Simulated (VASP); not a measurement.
# CrSO in VASP: further runs, part 2 of 2

VASP 6.6.1.

## Step 3: Relaxation of cell and atoms, PBE

This run uses another cell than the first one.

File INCAR:

```
PREC = Accurate
ENCUT = 700
EDIFF = 1E-7
ISMEAR = -1
SIGMA = 0.02
LREAL = F
LASPH = T
NELM = 120
ALGO = Normal
ISIF = 3
LWAVE = F
LCHARG = F
LDIPOL = T
IDIPOL = 3
DIPOL = 0.5 0.5 0.500
GGA = PE
IBRION = 2
NSW = 80
EDIFFG = -0.005
GGA_COMPAT = F
NELMIN = 4
NELMDL = -8
LATTICE_CONSTRAINTS = .TRUE. .TRUE. .FALSE.
```

File KPOINTS:

```
regular mesh
0
Gamma
  12 12 1
```

File POSCAR:

```
CrSO
1.0
    2.8856241500      0.0000000000      0.0000000000
   -1.4428120750      2.4990238197      0.0000000000
    0.0000000000      0.0000000000     18.0000000000
Cr O S
1 1 1
Direct
    0.3333333333      0.6666666667      0.5000000000
    0.6666666667      0.3333333333      0.5782627722
    0.6666666667      0.3333333333      0.4217372278
```

Potentials or basis: VASP PAW PBE potentials, release 64 (Cr_pv, O, S).

The run is started by

```
cat potpaw_PBE.64/Cr_pv/POTCAR potpaw_PBE.64/O/POTCAR potpaw_PBE.64/S/POTCAR > POTCAR
mpirun -np 1 vasp_std > vasp.out
```

It took 15 min on 1 thread of Intel Xeon Platinum 8488C (Sapphire Rapids), shared host; peak memory 0.42 GiB.

The run converged. Its results:

```yaml
Free_energy: -21.8576 eV
Relaxed_cell: a = 2.831 Å, b = 2.831 Å, c = 18.000 Å, α = 90.00°, β = 90.00°, γ = 120.00°
Space_group_after_relaxing_to_0.1_Å: P3m1 (No. 156)
Energy_gained_by_relaxing: 347.7 meV/atom
Ionic_steps: 15
Band_gap_on_the_k_mesh: 0.20 eV (least direct gap 1.24 eV)
```

The path:
```
step  energy change (eV)  largest force (eV/Å)  pressure (GPa)  volume (Å³)
   1              0.0000                6.2247           -2.60       129.80
   2             -0.6147                3.3609            0.22       125.27
   3             -0.9575                1.4299           -2.59       126.97
   4             -0.9586                1.3693           -2.69       127.07
   5             -1.0048                0.8292            1.85       121.00
   6             -1.0264                0.6876            0.08       123.11
   7             -1.0376                0.5247            0.20       124.14
   8             -1.0404                0.1826            0.14       123.83
   9             -1.0431                0.0653           -0.11       124.97
  10             -1.0431                0.0563           -0.12       125.06
  11             -1.0432                0.0276            0.02       124.91
  12             -1.0432                0.0136           -0.02       124.96
  13             -1.0432                0.0143           -0.03       124.95
  14             -1.0432                0.0064           -0.01       124.95
  15             -1.0432                0.0018           -0.01       124.95
```

Final structure:
```
CELL_PARAMETERS angstrom
2.83120 0.00000 0.00000
-1.41560 2.45189 0.00000
0.00000 0.00000 18.00000
ATOMIC_POSITIONS crystal
Cr 0.33333 0.66667 0.50901
O 0.66667 0.33333 0.56842
S 0.66667 0.33333 0.42256
```

Levels at points of the mesh, in eV from the valence-band top:
| k point | band 9 | band 10 | band 11 | band 12 | band 13 | band 14 | band 15 | band 16 |
| --- | --- | --- | --- | --- | --- | --- | --- | --- |
| (0.00, 0.00, 0.00) | -3.43 | -1.81 | -1.81 | 0.00 | 1.50 | 1.50 | 2.63 | 2.63 |
| (0.50, 0.00, 0.00) | -4.32 | -2.79 | -2.01 | -1.07 | 0.69 | 0.71 | 2.23 | 2.73 |

Caveat: the relaxation moved the vacuum too, so the length across it says nothing of the material; the run has no spin polarisation. Spin polarisation is off, so any magnetic state and its effect on volume and gap are missing.

## Step 4: Relaxation of cell and atoms, PBEsol

This run uses another cell than the first one.

File INCAR:

```
PREC     = Accurate       # precision mode
ENCUT    = 700            # plane-wave cutoff, eV
EDIFF    = 1E-7           # SCF threshold, eV
ISMEAR   = -1             # smearing method
SIGMA    = 0.02           # smearing width, eV
LREAL    = False          # projectors in reciprocal space
LASPH    = True           # aspherical terms in the spheres
NELM     = 120            # most SCF steps
ALGO     = Normal         # electronic algorithm
ISIF     = 3              # what is computed and relaxed
LWAVE    = False          # write WAVECAR
LCHARG   = False          # write CHGCAR
LDIPOL   = True         
IDIPOL   = 3            
DIPOL    = 0.5 0.5 0.306
GGA      = PS             # functional
IBRION   = 2              # ionic algorithm
NSW      = 80             # ionic steps
EDIFFG   = -0.005         # ionic threshold
GGA_COMPAT= False        
NELMIN   = 4            
NELMDL   = -8           
LATTICE_CONSTRAINTS= .TRUE. .TRUE. .FALSE.
```

KPOINTS is that of step 3.

File POSCAR:

```
CrSO
1.0
    2.8311528282      0.0000000000      0.0000000000
   -1.4155764141      2.4518502712      0.0000000000
    0.0000000000      0.0000000000     29.4349195984
Cr O S
1 1 1
Direct
    0.3333333333      0.6666666667      0.3113242286
    0.6666666667      0.3333333333      0.3475394850
    0.6666666667      0.3333333333      0.2584141445
```

The run is started by

```
cat potpaw_PBE.64/Cr_pv/POTCAR potpaw_PBE.64/O/POTCAR potpaw_PBE.64/S/POTCAR > POTCAR
mpirun -np 1 vasp_std > vasp.out
```

Run time: 10 min. Hardware: 1 thread of Intel Xeon Platinum 8488C (Sapphire Rapids), shared host; peak memory 0.49 GiB.

The run converged. Its results:

| Property | Result |
| --- | --- |
| Free energy | -23.3518 eV |
| Relaxed cell | a = 2.790 Å, b = 2.790 Å, c = 29.435 Å, α = 90.00°, β = 90.00°, γ = 120.00° |
| Space group after relaxing (to 0.1 Å) | P3m1 (No. 156) |
| Energy gained by relaxing | 8.7 meV/atom |
| Ionic steps | 9 |
| Band gap on the k mesh | 0.28 eV (least direct gap 1.36 eV) |

The path:
```
step  energy change (eV)  largest force (eV/Å)  pressure (GPa)  volume (Å³)
   1              0.0000                0.3802           -1.11       204.32
   2             -0.0027                0.5894            1.18       193.90
   3             -0.0257                0.1037            0.00       198.86
   4             -0.0257                0.1136            0.03       198.75
   5             -0.0260                0.0754            0.01       198.35
   6             -0.0261                0.0564            0.02       198.42
   7             -0.0261                0.0180           -0.03       198.35
   8             -0.0262                0.0009           -0.03       198.37
   9             -0.0262                0.0018           -0.02       198.37
```

Final structure:
```xyz
3
Lattice="2.7896 0.0000 0.0000 -1.3948 2.4158 0.0000 0.0000 0.0000 29.4349" Properties=species:S:1:pos:R:3 pbc="T T T"
Cr    0.0000    1.6106    9.1625
O     1.3948    0.8053   10.2252
S     1.3948    0.8053    7.6122
```

Levels at points of the mesh, in eV from the valence-band top:
| k point | band 8 | band 9 | band 10 | band 11 | band 12 | band 13 | band 14 | band 15 | band 16 |
| --- | --- | --- | --- | --- | --- | --- | --- | --- | --- |
| (0.00, 0.00, 0.00) | -4.43 | -3.64 | -1.81 | -1.81 | 0.00 | 1.60 | 1.60 | 2.87 | 2.87 |
| (0.50, 0.00, 0.00) | -4.94 | -4.48 | -2.90 | -1.97 | -1.13 | 0.76 | 0.81 | 2.37 | 2.89 |

Caveat: the relaxation moved the vacuum too, so the length across it says nothing of the material; the PAW data sets were made with another functional, which shifts forces and pressure a little; the run has no spin polarisation.

## Step 5: Relaxation of cell and atoms, LDA

This run uses another cell than the first one.

File INCAR:

```
SYSTEM = CrSO
  PREC = Accurate
  ENCUT = 700
  EDIFF = 1E-7
  ISMEAR = -1
  SIGMA = 0.02
  LREAL = .False.
  LASPH = .True.
  NELM = 120
  ALGO = Normal
  ISIF = 3
  LWAVE = .False.
  LCHARG = .False.
  LDIPOL = .True.
  IDIPOL = 3
  DIPOL = 0.5 0.5 0.306
  GGA = CA
  IBRION = 2
  NSW = 80
  EDIFFG = -0.005
  GGA_COMPAT = .False.
  NELMIN = 4
  NELMDL = -8
  LATTICE_CONSTRAINTS = .TRUE. .TRUE. .FALSE.
```

File KPOINTS:

```
Automatic mesh
0
Gamma
  12 12 1
  0 0 0
```

POSCAR is that of step 4.

Potentials or basis: VASP PAW LDA potentials, release 64 (Cr_pv, O, S).

The run is started by

```
cat potpaw_LDA.64/Cr_pv/POTCAR potpaw_LDA.64/O/POTCAR potpaw_LDA.64/S/POTCAR > POTCAR
mpirun -np 1 vasp_std > vasp.out
```

It took 12 min on 1 thread of Intel Xeon Platinum 8488C (Sapphire Rapids), shared host; peak memory 0.39 GiB.

Results (log left out):

```
Free energy                           : -24.5301 eV
Relaxed cell                          : a = 2.767 Å, b = 2.767 Å, c = 29.435 Å, α = 90.00°, β = 90.00°, γ = 120.00°
Space group after relaxing (to 0.1 Å) : P3m1 (No. 156)
Energy gained by relaxing             : 24.2 meV/atom
Ionic steps                           : 10
Band gap on the k mesh                : 0.28 eV (least direct gap 1.41 eV)
```

Forces on the atoms (eV/Å):
```
Cr   0.000  0.000 -0.002
O    0.000  0.000  0.001
S    0.000  0.000  0.001
```

Step by step:
```csv
step,energy change (eV),largest force (eV/Å),pressure (GPa),volume (Å³)
1,0.0000,0.7966,-1.88,204.32
2,0.0085,1.2929,2.35,187.36
3,-0.0718,0.1387,-0.03,195.78
4,-0.0718,0.1551,0.00,195.61
5,-0.0720,0.1730,0.03,195.03
6,-0.0724,0.0613,0.02,195.29
7,-0.0725,0.0046,-0.02,195.22
8,-0.0725,0.0041,-0.03,195.21
9,-0.0725,0.0063,-0.01,195.08
10,-0.0725,0.0023,-0.02,195.14
```

Final structure:
```xyz
3
Lattice="2.7668 0.0000 0.0000 -1.3834 2.3961 0.0000 0.0000 0.0000 29.4349" Properties=species:S:1:pos:R:3 pbc="T T T"
Cr    0.0000    1.5974    9.1645
O     1.3834    0.7987   10.2156
S     1.3834    0.7987    7.6199
```

Levels at points of the mesh, in eV from the valence-band top:
| k point | band 8 | band 9 | band 10 | band 11 | band 12 | band 13 | band 14 | band 15 | band 16 |
| --- | --- | --- | --- | --- | --- | --- | --- | --- | --- |
| (0.00, 0.00, 0.00) | -4.56 | -3.76 | -1.84 | -1.84 | 0.00 | 1.65 | 1.65 | 2.96 | 2.96 |
| (0.50, 0.00, 0.00) | -5.01 | -4.60 | -2.94 | -1.96 | -1.15 | 0.77 | 0.84 | 2.42 | 2.96 |

Caveat: the relaxation moved the vacuum too, so the length across it says nothing of the material; the run has no spin polarisation. Spin polarisation is off, so any magnetic state and its effect on volume and gap are missing.

## Step 6: The runs side by side

```csv
task,level,potentials or basis,cell,k mesh,cutoff (eV),grid for exact exchange (PRECFOCK),share of exact exchange,screening parameter,gap on the mesh (eV),relaxed volume (Å³/atom)
single point,HSE06,"VASP PAW PBE potentials, release 64 (Cr_pv, O, S)","a = 2.786, b = 2.786, c = 29.435 Å, angles 90.0, 90.0, 120.0°, 3 atoms, atomic positions A",6 × 6 × 1,520,Normal,0.25,0.2079 1/Å,0.73,-
relaxation of cell and atoms,PBE,"VASP PAW PBE potentials, release 64 (Cr_pv, O, S)","relaxed from a = 2.886, b = 2.886, c = 18.000 Å, angles 90.0, 90.0, 120.0°, 3 atoms, atomic positions B",12 × 12 × 1,700,-,-,-,0.20,41.65
relaxation of cell and atoms,PBEsol,"VASP PAW PBE potentials, release 64 (Cr_pv, O, S)","relaxed from a = 2.831, b = 2.831, c = 29.435 Å, angles 90.0, 90.0, 120.0°, 3 atoms, atomic positions C",12 × 12 × 1,700,-,-,-,0.28,66.12
relaxation of cell and atoms,LDA,"VASP PAW LDA potentials, release 64 (Cr_pv, O, S)","relaxed from a = 2.831, b = 2.831, c = 29.435 Å, angles 90.0, 90.0, 120.0°, 3 atoms, atomic positions C",12 × 12 × 1,700,-,-,-,0.28,65.05
```

Alike in all rows: no spin polarisation; smearing fermi-dirac 0.02 eV.

Caveats: some runs use coarse meshes; the run has no spin polarisation; the relaxation moved the vacuum too, so the length across it says nothing of the material (at least some runs); the PAW data sets were made with another functional, which shifts forces and pressure a little (at least some runs).

Absolute energies hang on the potentials; compare differences alone.
